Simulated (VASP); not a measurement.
# EuAl4Si2Rh (P4/mmm) in VASP: single point with PBE

Aim: the single point of EuAl4Si2Rh with PBE.

Everything below comes from runs of VASP 6.6.1. Logs are shortened: lines on timing, memory, paths and dates and some standing lists are left out, and cuts for length are marked.

## Step 1: The cell of the first run

It takes space group P4/mmm (No. 123, tetragonal). The conventional cell has a = 4.190 Å, b = 4.190 Å, c = 8.317 Å, α = 90.00°, β = 90.00°, γ = 90.00°. Within 4.2 Å of Eu (site symmetry 4/mmm) lie 8 Si at 3.19 Å and 8 Al at 3.47 Å and 2 Rh at 4.16 Å and 4 Eu at 4.19 Å. Al (site symmetry 2mm) has 2 Rh at 2.52 Å and 2 Si at 2.62 Å and 5 Al at 2.79 to 2.96 Å within 3.3 Å. Si (site symmetry 4mm) has 1 Si at 2.37 Å and 4 Al at 2.62 Å and 4 Eu at 3.19 Å within 3.2 Å. Within 3.3 Å of Rh (site symmetry 4/mmm) lie 8 Al at 2.52 Å.

## Step 2: Single point, PBE, collinear spin, ferromagnetic start

INCAR

```
PREC = Accurate ; ENCUT = 600
EDIFF = 1E-6 ; ISMEAR = 0
SIGMA = 0.1 ; LREAL = False
LASPH = True ; NELM = 200
ALGO = Normal ; ISIF = 2
LWAVE = False ; LCHARG = False
ISPIN = 2 ; MAGMOM = 7 0 0 0 0 0 0 0
LORBIT = 11 ; LMAXMIX = 6
GGA = PE ; NBANDS = 40
GGA_COMPAT = False
```

KPOINTS

```
Automatic mesh
0
Gamma
  4 4 2
```

POSCAR

```
EuAl4Si2Rh
1.0
    4.1898741300      0.0000000000      0.0000000000
    0.0000000000      4.1898741300      0.0000000000
    0.0000000000      0.0000000000      8.3165389400
Eu Al Si Rh
1 4 2 1
Direct
    0.0000000000      0.0000000000      0.5000000000
    0.0000000000      0.5000000000      0.1680000000
    0.5000000000      0.0000000000      0.1680000000
    0.0000000000      0.5000000000      0.8320000000
    0.5000000000      0.0000000000      0.8320000000
    0.5000000000      0.5000000000      0.3574000000
    0.5000000000      0.5000000000      0.6426000000
    0.0000000000      0.0000000000      0.0000000000
```

Potentials or basis: VASP PAW PBE potentials, release 64 (Eu, Al, Si, Rh_pv).

Launch:

```
cat potpaw_PBE.64/Eu/POTCAR potpaw_PBE.64/Al/POTCAR potpaw_PBE.64/Si/POTCAR potpaw_PBE.64/Rh_pv/POTCAR > POTCAR
mpirun -np 1 vasp_std > vasp.out
```

OUTCAR:

```text
PREC = Accurate
   ENCUT = 600
   EDIFF = 1E-6
   ISMEAR = 0
   LREAL = False
   LASPH = True
   NELM = 200
   ISIF = 2
   ISPIN = 2
   LORBIT = 11
   GGA = PE

 ion  position               nearest neighbor table
   1  0.000  0.000  0.500-   6 3.19   7 3.19   6 3.19   7 3.19   6 3.19   7 3.19   6 3.19   7 3.19

   2  0.000  0.500  0.168-   8 2.52   8 2.52   6 2.62   6 2.62   4 2.79   3 2.96   3 2.96   3 2.96
                             3 2.96
   3  0.500  0.000  0.168-   8 2.52   8 2.52   6 2.62   6 2.62   5 2.79   2 2.96   2 2.96   2 2.96
                             2 2.96
   4  0.000  0.500  0.832-   8 2.52   8 2.52   7 2.62   7 2.62   2 2.79   5 2.96   5 2.96   5 2.96
                             5 2.96
   5  0.500  0.000  0.832-   8 2.52   8 2.52   7 2.62   7 2.62   3 2.79   4 2.96   4 2.96   4 2.96
                             4 2.96
   6  0.500  0.500  0.357-   7 2.37   3 2.62   2 2.62   3 2.62   2 2.62   1 3.19   1 3.19   1 3.19
                             1 3.19
   7  0.500  0.500  0.643-   6 2.37   5 2.62   4 2.62   5 2.62   4 2.62   1 3.19   1 3.19   1 3.19
                             1 3.19
   8  0.000  0.000  0.000-   2 2.52   3 2.52   4 2.52   5 2.52   2 2.52   4 2.52   3 2.52   5 2.52

  LATTYP: Found a simple tetragonal cell.
 ALAT       =     4.1898741300
 C/A-ratio  =     1.9849137902

  Lattice vectors:

 A1 = (   4.1898741300,   0.0000000000,   0.0000000000)
 A2 = (   0.0000000000,   4.1898741300,   0.0000000000)
 A3 = (   0.0000000000,   0.0000000000,   8.3165389400)

Analysis of symmetry for initial positions (statically):
=====================================================================
 Subroutine PRICEL returns:
 Original cell was already a primitive cell.

 Routine SETGRP: Setting up the symmetry group for a
 simple tetragonal supercell.

 Subroutine GETGRP returns: Found 16 space group operations
 (whereof 16 operations were pure point group operations)
 out of a pool of 16 trial point group operations.

The static configuration has the point symmetry D_4h.

Analysis of symmetry for dynamics (positions and initial velocities):
=====================================================================
 Subroutine PRICEL returns:
 Original cell was already a primitive cell.

 Routine SETGRP: Setting up the symmetry group for a
 simple tetragonal supercell.

 Subroutine GETGRP returns: Found 16 space group operations
 (whereof 16 operations were pure point group operations)
 out of a pool of 16 trial point group operations.

The dynamic configuration has the point symmetry D_4h.

Analysis of structural, dynamic, and magnetic symmetry:
=====================================================================
 Subroutine PRICEL returns:
 Original cell was already a primitive cell.

 Routine SETGRP: Setting up the symmetry group for a
 simple tetragonal supercell.

 Subroutine GETGRP returns: Found 16 space group operations
 (whereof 16 operations were pure point group operations)
 out of a pool of 16 trial point group operations.

The overall configuration has the point symmetry D_4h.

 Subroutine INISYM returns: Found 16 space group operations
 (whereof 16 operations are pure point group operations),
 and found     1 'primitive' translations

----------------------------------------------------------------------------------------

                                     Primitive cell

  volume of cell :     145.9972

  direct lattice vectors                    reciprocal lattice vectors
     4.189874130  0.000000000  0.000000000     0.238670654  0.000000000  0.000000000
     0.000000000  4.189874130  0.000000000     0.000000000  0.238670654  0.000000000
     0.000000000  0.000000000  8.316538940     0.000000000  0.000000000  0.120242328

  length of vectors
     4.189874130  4.189874130  8.316538940     0.238670654  0.238670654  0.120242328

  position of ions in fractional coordinates (direct lattice)
     0.000000000  0.000000000  0.500000000
     0.000000000  0.500000000  0.168000000
     0.500000000  0.000000000  0.168000000
     0.000000000  0.500000000  0.832000000
     0.500000000  0.000000000  0.832000000
[... 61 lines left out ...]
   NGX,Y,Z   is equivalent  to a cutoff of  14.28, 14.28, 13.99 a.u.
   NGXF,Y,Z  is equivalent  to a cutoff of  28.57, 28.57, 27.99 a.u.
 SYSTEM =  unknown system
   PREC   = accura    normal or accurate (medium, high low for compatibility)
   ISTART =      0    job   : 0-new  1-cont  2-samecut
   ICHARG =      2    charge: 1-file 2-atom 10-const
   ISPIN  =      2    spin polarized calculation?
   LNONCOLLINEAR =      F non collinear calculations
   LSORBIT =      F    spin-orbit coupling
   LASPH  =      T    aspherical Exc in radial PAW
   ENCUT  =  600.0 eV  44.10 Ry    6.64 a.u.   8.37  8.37 16.61*2*pi/ulx,y,z
   NELM   =    200;   NELMIN=  2; NELMDL= -5     # of ELM steps
   EDIFF  = 0.1E-05   stopping-criterion for ELM
   LREAL  =      F    real-space projection
   EDIFFG = 0.1E-04   stopping-criterion for IOM
   NSW    =      0    number of steps for IOM
   IBRION =     -1    ionic relax: 0-MD 1-quasi-New 2-CG
   NFREE  =      0    steps in history (QN), initial steepest desc. (CG)
   ISIF   =      2    stress and relaxation
   ISYM   =      2    0-nonsym 1-usesym 2-fastsym
   POTIM  = 0.5000    time-step for ionic-motion
   TEBEG  =    0.0;   TEEND  =   0.0 temperature during run
   PSTRESS=    0.0 pullay stress
   NELECT =      52.0000    total number of electrons
   NUPDOWN=      -1.0000    fix difference up-down
   EMIN   =  10.00;   EMAX   =-10.00  energy-range for DOS
   EFERMI =   0.00;   METHOD = LEGACY
   ISMEAR =     0;   SIGMA  =   0.10  broadening in eV -4-tet -1-fermi 0-gaus
   EFERMI_NEDOS =   21; number of points for ismear=-14 and -15
   IALGO  =     38    algorithm
   IMIX   =      4    mixing-type and parameters
     AMIX     =   0.40;   BMIX     =  1.00
     AMIX_MAG =   1.60;   BMIX_MAG =  1.00
  volume/ion in A,a.u.               =      18.25       123.15
  Fermi-wavevector in a.u.,A,eV,Ry     =   1.160454  2.192939 18.322318  1.346652
  Thomas-Fermi vector in A             =   2.297036
   LORBIT       =     11    0 simple, 1 ext, 2 COOP (PROOUT), +10 PAW based schemes
   GGA     = PE    functional components
   LHFCALC =     F    Hartree Fock is set to
   AEXX    =    0.0000 exact exchange contribution
   IVDW    =     0    specifies the selected vdW correction
   LEPSILON=     F    determine dielectric tensor
   LRPA    =     F    only Hartree local field effects (RPA)
 spin polarized calculation
 Gauss-broadening in eV      SIGMA  =   0.10
  energy-cutoff  :      600.00
  volume of cell :      146.00
 maximum number of plane-waves:      4888
 NGX is ok and might be reduce to    36

 number of electron      51.9999996 magnetization       6.9390178

 Free energy of the ion-electron system (eV)
  ---------------------------------------------------
  ext. energy  EPLUGINS =         0.00000000
  ---------------------------------------------------
  free energy    TOTEN  =       -49.28081925 eV

  energy without entropy =      -49.27195570  energy(sigma->0) =      -49.27638747

 E-fermi :   7.1800     XC(G=0): -10.4874

 val. band max:        7.1653872540   @ k =   0.0000   0.0000   0.0000
 cond. band min:       7.2064271964   @ k =   0.5000   0.0000   0.5000
 fundamental gap:      0.0410399424
 Fermi energy:         7.1799577772

 spin component 1

 k-point     1 :       0.0000    0.0000    0.0000
  band No.  band energies     occupation
      1     -39.2426      1.00000
      2     -39.2426      1.00000
      3     -39.2208      1.00000
      4     -34.1961      1.00000
      5     -13.0019      1.00000
      6     -12.9232      1.00000
[... 481 lines left out ...]
     37      11.5507      0.00000
     38      11.5507      0.00000
 Fermi energy:         7.1799577772

 spin component 2

 k-point     1 :       0.0000    0.0000    0.0000
  band No.  band energies     occupation
      1     -39.2432      1.00000
      2     -39.2432      1.00000
      3     -39.2206      1.00000
      4     -31.1528      1.00000
      5     -10.8326      1.00000
      6     -10.7318      1.00000
[... 481 lines left out ...]
     37      12.0820      0.00000
     38      12.0820      0.00000
 [bands above 38 left out]

------------------------ aborting loop because EDIFF is reached ----------------------------------------

  FORCE on cell =-STRESS in cart. coord.  units (eV):
  Direction    XX          YY          ZZ          XY          YZ          ZX
  --------------------------------------------------------------------------------------
  -------------------------------------------------------------------------------------
  Total       -0.4020830     -0.4020830     -1.1716515      0.0000000      0.0000000      0.0000000
  in kB       -4.4124691     -4.4124691    -12.8577343      0.0000000      0.0000000      0.0000000
  external PRESSURE =      -7.2275575 kB  Pullay stress =       0.0000000 kB

 VOLUME and BASIS-vectors are now :
 -----------------------------------------------------------------------------
  energy-cutoff  :      600.00
  volume of cell :      146.00
      direct lattice vectors                 reciprocal lattice vectors
     4.189874130  0.000000000  0.000000000     0.238670654  0.000000000  0.000000000
     0.000000000  4.189874130  0.000000000     0.000000000  0.238670654  0.000000000
     0.000000000  0.000000000  8.316538940     0.000000000  0.000000000  0.120242328

 POSITION                                       TOTAL-FORCE (eV/Angst)
 -----------------------------------------------------------------------------------
      0.00000      0.00000      4.15827         0.000000      0.000000      0.000000
      0.00000      2.09494      1.39718         0.000000     -0.000000     -0.015465
      2.09494      0.00000      1.39718         0.000000      0.000000     -0.015465
      0.00000      2.09494      6.91936        -0.000000     -0.000000      0.015465
      2.09494      0.00000      6.91936         0.000000      0.000000      0.015465
      2.09494      2.09494      2.97233         0.000000      0.000000     -0.083861
      2.09494      2.09494      5.34421        -0.000000      0.000000      0.083861
      0.00000      0.00000      0.00000         0.000000      0.000000      0.000000
 -----------------------------------------------------------------------------------
    total drift:                                0.000000      0.000000      0.000000

  FREE ENERGIE OF THE ION-ELECTRON SYSTEM (eV)
  ---------------------------------------------------
  free  energy   TOTEN  =       -49.2808192485 eV

  energy  without entropy=      -49.2719556952  energy(sigma->0) =      -49.27638747

 total charge

# of ion       s       p       d       f       tot
--------------------------------------------------
    1        2.028   5.729   0.416   6.581  14.753
    2        0.404   0.362   0.000   0.000   0.766
    3        0.404   0.362   0.000   0.000   0.766
    4        0.404   0.362   0.000   0.000   0.766
    5        0.404   0.362   0.000   0.000   0.766
    6        0.760   0.923   0.000   0.000   1.683
    7        0.760   0.923   0.000   0.000   1.683
    8        0.442   6.334   7.340   0.000  14.116
--------------------------------------------------
tot          5.606  15.358   7.756   6.581  35.301

 magnetization (x)

# of ion       s       p       d       f       tot
--------------------------------------------------
    1       -0.013  -0.109   0.092   6.542   6.512
    2       -0.001   0.001   0.000   0.000   0.000
    3       -0.001   0.001   0.000   0.000   0.000
    4       -0.001   0.001   0.000   0.000   0.000
    5       -0.001   0.001   0.000   0.000   0.000
    6       -0.003  -0.011   0.000   0.000  -0.015
    7       -0.003  -0.011   0.000   0.000  -0.015
    8       -0.002  -0.001  -0.001   0.000  -0.005
--------------------------------------------------
tot         -0.025  -0.130   0.091   6.542   6.478
```

It took 7.4 min on 1 thread of Intel Xeon 8481C, shared host; peak memory 0.46 GiB.

Results:

| Quantity | Value |
| --- | --- |
| Free energy | -49.2808 eV |
| Pressure | -0.7 GPa |
| Largest force | 0.084 eV/Å |
| Net moment | 6.94 μB per cell |
| Site moments | Eu +6.51; Al +0.00; Si -0.01; Rh -0.01 μB |
| Valence electrons inside the program's atomic spheres | Eu 14.75; Al 0.77; Si 1.68; Rh 14.12 |

Forces in eV/Å, atoms in the order of the input:
```
Eu   0.000  0.000  0.000
Al   0.000  0.000 -0.015
Al   0.000  0.000 -0.015
Al   0.000  0.000  0.015
Al   0.000  0.000  0.015
Si   0.000  0.000 -0.084
Si   0.000  0.000  0.084
Rh   0.000  0.000  0.000
```

Levels at points of the mesh, in eV from the Fermi level:
Spin up:
| k point | band 25 | band 26 | band 27 | band 28 | band 29 | band 30 | band 31 | band 32 | band 33 | band 34 |
| --- | --- | --- | --- | --- | --- | --- | --- | --- | --- | --- |
| (0.00, 0.00, 0.00) | -0.64 | -0.47 | -0.36 | -0.36 | -0.31 | 0.47 | 0.47 | 0.75 | 0.75 | 1.36 |
| (0.50, 0.00, 0.00) | -0.45 | -0.41 | -0.39 | -0.08 | 0.07 | 0.63 | 0.75 | 0.91 | 0.92 | 1.38 |
| (0.50, 0.50, 0.00) | -0.50 | -0.50 | -0.47 | -0.47 | -0.41 | -0.38 | 1.01 | 1.11 | 2.44 | 2.70 |
| (0.00, 0.00, 0.50) | -0.47 | -0.42 | -0.27 | -0.27 | -0.21 | 0.73 | 0.81 | 1.34 | 1.34 | 1.34 |
| (0.50, 0.00, 0.50) | -0.42 | -0.41 | -0.40 | -0.32 | 0.03 | 0.07 | 0.21 | 1.38 | 2.13 | 2.51 |
| (0.50, 0.50, 0.50) | -0.50 | -0.50 | -0.48 | -0.48 | -0.41 | -0.39 | 0.78 | 1.58 | 1.58 | 3.16 |
Spin down:
```tsv
k point	band 20	band 21	band 22	band 23	band 24	band 25	band 26	band 27
(0.00, 0.00, 0.00)	-1.18	-1.15	-1.15	-0.01	0.51	0.51	0.73	1.56
(0.50, 0.00, 0.00)	-2.11	-0.89	0.30	0.41	0.54	0.82	1.29	1.64
(0.50, 0.50, 0.00)	-2.64	-2.38	-2.36	-2.17	0.80	1.49	2.45	2.50
(0.00, 0.00, 0.50)	-1.59	-1.41	-0.10	0.41	0.93	1.48	1.49	1.49
(0.50, 0.00, 0.50)	-2.18	-1.77	-0.51	0.18	0.42	1.29	2.34	2.87
(0.50, 0.50, 0.50)	-2.79	-2.37	-2.37	-2.16	0.65	1.55	1.55	3.41
```

Caveat: the k points lie up to 0.38 Å⁻¹ apart; spin-orbit coupling is left out, which moves the levels of the heavy elements; semilocal functionals describe open f shells poorly, which spoils levels, moments and volumes. The state reached can hang on the start; a lower one may exist.
